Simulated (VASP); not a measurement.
**AlN: elastic constants with LDA**

The system is AlN.

```xyz
2
Lattice="0.0000 2.1611 2.1611 2.1611 0.0000 2.1611 2.1611 2.1611 0.0000" Properties=species:S:1:pos:R:3 pbc="T T T"
Al    0.0000    0.0000    0.0000
N     3.2417    3.2417    3.2417
```

```yaml
Program: VASP 6.6.1
Task: elastic constants
Functional: LDA
Potentials_or_basis: VASP PAW LDA potentials, release 64 (Al, N)
Cutoff: 600 eV
k_mesh: 10 × 10 × 10
Occupations: gaussian, width 0.01 eV
Spin: no spin polarisation
Dipole_correction: no
Ions_in_elastic_constants: relaxed
Further_INCAR_settings: ALGO = Normal; EDIFF = 1e-08; IBRION = 6; POTIM = 0.015; NSW = 1; ISIF = 3
```

The elastic constants C11, C12, C44 are 312, 181, 191 GPa and the voigt bulk modulus is 225 GPa. The highest phonon frequency at Γ, LO-TO splitting left out is 684 cm⁻¹.

Phonon frequencies in cm⁻¹ (negative: imaginary):
```csv
q point,frequencies
"(0.000, 0.000, 0.000)",0 0 0 684 684 684
```

Elastic tensor in Voigt notation (GPa, in the Cartesian axes of the cell as first typed):
```
312 181 181   0   0   0
181 312 181   0   0   0
181 181 312   0   0   0
  0   0   0 191   0   0
  0   0   0   0 191   0
  0   0   0   0   0 191
```

Clamped-ion elastic tensor (GPa):
```
312 181 181   0   0   0
181 312 181   0   0   0
181 181 312   0   0   0
  0   0   0 246   0   0
  0   0   0   0 246   0
  0   0   0   0   0 246
```

Run time: 10 min on 1 thread of AMD EPYC 7R13, on a shared host, peak memory 0.21 GiB.

Pressure term: the cell is under a pressure of 3.6 GPa, the mean of the first three numbers on OUTCAR's first "in kB" line. VASP's IBRION = 6 tables leave the pressure out of the nine constants of the upper-left block (C11, C12, …, C33). This is a convention, and it matters only for a stressed cell: the moduli and the test of stability need the slopes of stress against strain, which include it. So 3.6 GPa was added to those nine, and the others, such as C44, are unchanged. That makes C11 312 GPa in place of 308, and the Voigt bulk modulus 225 GPa in place of 221.

Caveat: the cell is under stress, which shifts elastic constants.
